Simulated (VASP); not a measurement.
Runs of VASP 6.6.1 on MoS. The structure is cubic, space group Pm-3m (No. 221). Conventional cell: a = 3.006 Å, b = 3.006 Å, c = 3.006 Å, α = 90.00°, β = 90.00°, γ = 90.00°. Within 3.4 Å of Mo (site symmetry m-3m) lie 8 S at 2.60 Å and 6 Mo at 3.01 Å. S (site symmetry m-3m) has 8 Mo at 2.60 Å and 6 S at 3.01 Å within 3.4 Å. 

| task | level | spin | U | cell | cutoff (eV) | smearing | gap on the mesh (eV) | pressure (GPa) | moment (μB) |
| --- | --- | --- | --- | --- | --- | --- | --- | --- | --- |
| single point | r2SCAN | collinear | - | as given | 520 | gaussian 0.1 eV | none | -1.0 | 0.00 |
| single point | PBE | collinear | - | as given | 520 | gaussian 0.1 eV | none | 0.2 | 0.00 |
| relaxation of cell and atoms | PBE | off | - | relaxed | 600 | gaussian 0.1 eV | none | 0.0 | - |
| single point | PBE+U | collinear | Mo d U = 4.0 eV | as given | 520 | gaussian 0.05 eV | none | (a) | 1.45 |

Alike in all rows: potentials or basis VASP PAW PBE potentials, release 64 (Mo_sv, S); k mesh 14 × 14 × 14.

**Question.** Fill in the values left out.

**Answer.** (a) 16.1.

Caveats: the PAW data sets were made with another functional, which shifts forces and pressure a little (at least some runs); the cell stands under pressure (at least some runs).

A k mesh can miss the band edges, and the runs leave out spin-orbit coupling on Mo.

A gap of «none» marks levels without a gap at the run's occupations.

Wall time of the runs with 2 atoms in the input: PBE cell relaxation, 20 s; PBE single point, 33 s; PBE+U single point, 42 s; r2SCAN single point, 2 min. They ran on one MPI rank of Intel Xeon 6975P-C (Granite Rapids). Launch command: `mpirun -np 1 vasp_std > vasp.out`. This isn't a like-for-like benchmark. The hosts were shared with other jobs, which can slow a run.
